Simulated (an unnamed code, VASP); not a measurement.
One calculation of TiSn, two programs

```
Ti Sn
1.0
     0.00000    2.80055    2.80055
     2.80055    0.00000    2.80055
     2.80055    2.80055    0.00000
Ti Sn
1 1
Direct
  0.00000 0.00000 0.00000
  0.50000 0.50000 0.50000
```

Alike in both runs: task relaxation of cell and atoms; functional PBE; k mesh 8 × 8 × 8; occupations fermi-dirac, width 0.05 eV; no spin polarisation.

|  | VASP | unnamed code |
| --- | --- | --- |
| version | VASP 6.6.1 | unnamed code |
| potentials or method | VASP PAW PBE potentials, release 64 (Ti_sv, Sn_d) | unnamed-code PAW |
| plane-wave cutoff (eV) | 550 | 420 |
| valence electrons in the cell | 26 | 26 |

|  | VASP | unnamed code | unnamed code less VASP |
| --- | --- | --- | --- |
| gap on the k mesh at the Fermi level, each at its own relaxed structure (eV) | none | none | - |
| relaxed volume (Å³/atom) | 21.96 | 21.96 | 0.000 |
| relaxed length of the cell vector where the two differ most in proportion (Å) | 3.961 | 3.961 | 0.0000 |

A gap of «none» marks a metal or a gap that the smearing closes.

Noted on VASP's run: the relaxation stopped at its first step, so nothing moved. Noted on the unnamed code's run: the plane-wave basis is chosen anew once the cell has moved, so the energies of steps on either side of that aren't comparable.

Cost of the runs:

- unnamed code: 2.1 s of wall time on 2 threads of an Arm Neoverse V2, started by `dft run input.yaml --threads 2 --pin off --max-ram 5632MiB --backend cpu --events-out ev --progress --plain --runs-dir out`.

Each run was timed once on a host shared with other jobs, which can slow it. The unnamed code's time covers its whole relaxation, of 2 steps. The unnamed code was a development build. These times show the scale of the cost.
